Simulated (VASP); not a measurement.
Input of a VASP 6.6.1 run:

The input INCAR:

```
  PREC = Accurate
  ENCUT = 600
  EDIFF = 1E-6
  ISMEAR = -1
  SIGMA = 0.05
  LREAL = False
  LASPH = True
  NELM = 150
  ALGO = Normal
  ISIF = 3
  LWAVE = False
  LCHARG = False
  ISPIN = 2
  MAGMOM = 1 1 1 1 1 1 1 1 0 0 0 0
  LORBIT = 11
  LMAXMIX = 4
  GGA = PE
  IVDW = 13
  IBRION = 2
  NSW = 60
  EDIFFG = -0.01
  KPAR = 4
```

KPOINTS

```
regular mesh
0
Gamma
  6 7 4
```

Contents of POSCAR:

```
SiNi2
1.0
    4.9900000000      0.0000000000      0.0000000000
    0.0000000000      3.7200000000      0.0000000000
    0.0000000000      0.0000000000      7.0300000000
Ni Si
8 4
Direct
    0.3250000000      0.7500000000      0.9370000000
    0.6750000000      0.2500000000      0.0630000000
    0.1750000000      0.2500000000      0.4370000000
    0.8250000000      0.7500000000      0.5630000000
    0.4580000000      0.7500000000      0.2970000000
    0.5420000000      0.2500000000      0.7030000000
    0.0420000000      0.2500000000      0.7970000000
    0.9580000000      0.7500000000      0.2030000000
    0.7860000000      0.7500000000      0.8860000000
    0.2140000000      0.2500000000      0.1140000000
    0.7140000000      0.2500000000      0.3860000000
    0.2860000000      0.7500000000      0.6140000000
```

Potentials or basis: VASP PAW PBE potentials, release 64 (Ni, Si).

The run is started by

```console
$ cat potpaw_PBE.64/Ni/POTCAR potpaw_PBE.64/Si/POTCAR > POTCAR
$ mpirun -np 4 vasp_std > vasp.out
```

(1) Estimate the relaxed volume.

(2) Predict the dispersion energy per atom.

(3) Estimate the relaxed cell.

(4) What does it give for the band gap on the k mesh?

Answers

(1) 10.67 Å³/atom.

(2) -0.508 eV.

(3) a = 4.922 Å, b = 3.709 Å, c = 7.013 Å, α = 90.00°, β = 90.00°, γ = 90.00°.

(4) zero (filled and empty bands overlap).

Caveat: the moments typed at the start vanished in this run.

The PBE+D4 cell relaxation behind this (12 atoms in its input) took 45 min of wall time on 4 MPI ranks of Intel Xeon Platinum 8259CL (Skylake/Cascade Lake). The host was shared with other jobs, which can slow a run.
